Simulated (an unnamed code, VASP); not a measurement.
# Two plane-wave programs on YbOs

```
Yb Os
1.0
     3.39865    0.00000    0.00000
     0.00000    3.39865    0.00000
     0.00000    0.00000    3.39865
Yb Os
1 1
Direct
  0.00000 0.00000 0.00000
  0.50000 0.50000 0.50000
```

Alike in both runs: task single point; functional PBE; k mesh 10 × 10 × 10; occupations gaussian, width 0.05 eV; no spin polarisation.

```csv
,VASP,unnamed code
version,VASP 6.6.1,unnamed code
potentials or method,"VASP PAW PBE potentials, release 64 (Yb, Os)","scalar-relativistic, plane waves, PAW"
plane-wave cutoff (eV),520,420
valence electrons in the cell,32,40
```

|  | VASP | unnamed code | unnamed code less VASP |
| --- | --- | --- | --- |
| gap on the k mesh at the Fermi level (eV) | none | none | - |
| pressure (GPa) | -4.3 | -4.5 | -0.24 |

A gap of «none» marks a metal or a gap that the smearing closes. VASP's potentials hold 32 valence electrons a cell and the unnamed code's 40, so a difference there can come from the potentials and not from the codes.

Neither program's run includes spin-orbit coupling.

How long it took:

|  | VASP | unnamed code |
| --- | --- | --- |
| wall time | not given | 2.4 s |
| run on | 1 core | 2 threads |
| processor | Intel Xeon Platinum 8488C (Sapphire Rapids) | Arm Neoverse V2 |
| launch command | `mpirun -np 1 vasp_std > vasp.out` | `dft run input.yaml --threads 2 --pin off --max-ram 2662MiB --backend cpu --events-out ev --progress --plain --runs-dir out` |

Each run was timed once on a host shared with other jobs, which can slow it. A run may also have computed things that aren't shown. The unnamed code was a development build.
